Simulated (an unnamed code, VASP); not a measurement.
# TaWC2: VASP beside the unnamed code

Contents of INCAR:

```
PREC = Accurate
ENCUT = 700
EDIFF = 1E-6
ISMEAR = -1
SIGMA = 0.05
LREAL = False
LASPH = True
NELM = 200
ALGO = Normal
ISIF = 2
LWAVE = False
LCHARG = False
LMAXMIX = 4
LDAU = True
LDAUTYPE = 2
LDAUL = 2 2 -1
LDAUU = 4 4 0
LDAUJ = 0 0 0
LDAUPRINT = 1
GGA = CA
NBANDS = 26
GGA_COMPAT = False
```

KPOINTS

```
Automatic mesh
0
Gamma
  10 10 10
```

File POSCAR:

```
TaWC2
1.0
    1.5718551461      0.9075109917      5.1016196719
   -1.5718551461      0.9075109917      5.1016196719
    0.0000000000     -1.8150219835      5.1016196719
W Ta C
1 1 2
Direct
    0.0000000000      0.0000000000      0.0000000000
    0.5000000000      0.5000000000      0.5000000000
    0.2509330000      0.2509330000      0.2509330000
    0.7490670000      0.7490670000      0.7490670000
```

The input input.yaml:

```yaml
crystal:
  lattice:
    - [1.5718551461, 0.9075109917, 5.1016196719]
    - [-1.5718551461, 0.9075109917, 5.1016196719]
    - [0.0, -1.8150219835, 5.1016196719]
  atoms:
    - { symbol: W, position: [0.0, 0.0, 0.0] }
    - { symbol: Ta, position: [0.5, 0.5, 0.5] }
    - { symbol: C, position: [0.250933, 0.250933, 0.250933] }
    - { symbol: C, position: [0.749067, 0.749067, 0.749067] }
hamiltonian:
  xc: lda
  pseudopotentials: { kind: paw }
  hubbard:
    sites: [{ species: Ta, l: d, u_eff: 4.0 }, { species: W, l: d, u_eff: 4.0 }]
kpoints:
  mp_grid: { grid: [10, 10, 10] }
  band_path:
    path:
      - [[0.0, 0.0, 0.0], [0.5, 0.0, 0.0], [0.5, 0.1877624847, -0.1877624847]]
      - [[0.8122375153, 0.5, 0.1877624847], [0.5, 0.5, 0.5], [0.0, 0.0, 0.0], [0.3438812424, 0.0, -0.3438812424]]
      - [[0.6561187576, 0.3438812424, 0.0], [0.5, 0.5, 0.0], [0.6561187576, 0.6561187576, 0.1877624847], [0.5, 0.5, 0.5]]
      - [[0.5, 0.0, 0.0], [0.8122375153, 0.3438812424, 0.3438812424]]
    npoints: 14
scf:
  occupations: { method: fermi_dirac, width: 0.05 }
  n_extra_bands: 10
output:
  forces: true
  stress: true
  eigenvalues: true
  fatbands: true
```

Alike in both runs: functional LDA; k mesh 10 × 10 × 10; occupations fermi-dirac, width 0.05 eV; no spin polarisation; Hubbard terms Ta d U = 4.0 eV, W d U = 4.0 eV.

```csv
,VASP,unnamed code
version,VASP 6.6.1,unnamed code
potentials or method,"VASP PAW LDA potentials, release 64 (W_sv, Ta_sv_GW, C)",unnamed-code PAW
plane-wave cutoff (eV),700,420
valence electrons in the cell,35,35
task,single point,band structure
```

|  | VASP | unnamed code | unnamed code less VASP |
| --- | --- | --- | --- |
| gap on the k mesh at the Fermi level (eV) | none | none | - |
| pressure (GPa) | -5.7 | -14.6 | -8.88 |
| traceless stress, the component that is largest in VASP (GPa) | 0.07 | -0.25 | -0.327 |
| rms of the force components (eV/Å) | 0.028 | 0.038 | +0.0106 |

LDA's correlation is that of Perdew and Zunger in VASP and of Perdew and Wang (1992) in the unnamed code. The programs project onto different local orbitals, so the same U acts differently, and such runs can settle in different states. Atom by atom the forces differ by 0.066 eV/Å (rms over components). A gap of «none» marks a metal or a gap that the smearing closes.

Neither program's run includes spin-orbit coupling.

Time and hardware:

|  | VASP | unnamed code |
| --- | --- | --- |
| wall time | not given | 12 s |
| run on | 1 core | 2 threads |
| processor | Intel Xeon Platinum 8259CL (Skylake/Cascade Lake) | Arm Neoverse V1 |
| launch command | `mpirun -np 1 vasp_std > vasp.out` | `dft run input.yaml --threads 2 --pin off --max-ram 5632MiB --backend cpu --events-out ev --progress --plain --runs-dir out` |

Each time is that of a single run on a host shared with other jobs, which can slow it. A time includes anything else that the run computed. The unnamed code was a development build. These times show the scale of the cost.
